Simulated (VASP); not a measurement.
Write the native input for VASP 6.6.1 that does the following.

| Quantity | Value |
| --- | --- |
| Task | single point |
| Functional | PBEsol |
| Potentials or basis | VASP PAW PBE potentials, release 64 (Cd, S) |
| Cutoff | 520 eV |
| k mesh | 12 × 12 × 12 |
| Occupations | gaussian, width 0.05 eV |
| Spin | no spin polarisation |
| Dipole correction | no |
| Further INCAR settings | ALGO = Normal; EDIFF = 1e-07; NBANDS = 16 |

The structure of CdS lies in POSCAR:

```
CdS
1.0
    0.0000000000      2.7112019641      2.7112019641
    2.7112019641      0.0000000000      2.7112019641
    2.7112019641      2.7112019641      0.0000000000
Cd S
1 1
Direct
    0.0000000000      0.0000000000      0.0000000000
    0.5000000000      0.5000000000      0.5000000000
```

This cell differs from its parent crystal: strained.

The input as run:

INCAR

```
PREC = Accurate ; ENCUT = 520
EDIFF = 1E-7 ; ISMEAR = 0
SIGMA = 0.05 ; LREAL = F
LASPH = T ; NELM = 60
ALGO = Normal ; ISIF = 2
LWAVE = F ; LCHARG = T
GGA = PS ; LELF = T
LVHAR = T ; NBANDS = 16
```

KPOINTS

```
Automatic mesh
0
Gamma
  12 12 12
```

Potentials or basis: VASP PAW PBE potentials, release 64 (Cd, S).

Command:

```sh
$ cat potpaw_PBE.64/Cd/POTCAR potpaw_PBE.64/S/POTCAR > POTCAR
$ mpirun -np 1 vasp_std > vasp.out
```

Results of the run:

```json
{"Pressure": "-0.6 GPa", "Band gap on the k mesh": "0.12 eV (least direct gap 1.72 eV)"}
```

Caveat: the cell differs from its parent crystal (strained); semilocal functionals underestimate gaps, and a narrow one can read as zero; the PAW data sets were made with another functional, which shifts forces and pressure a little.

Wall time 22 s on 1 thread of Intel(R) Xeon(R) 6975P-C (Granite Rapids), on a shared host, peak memory 0.19 GiB.
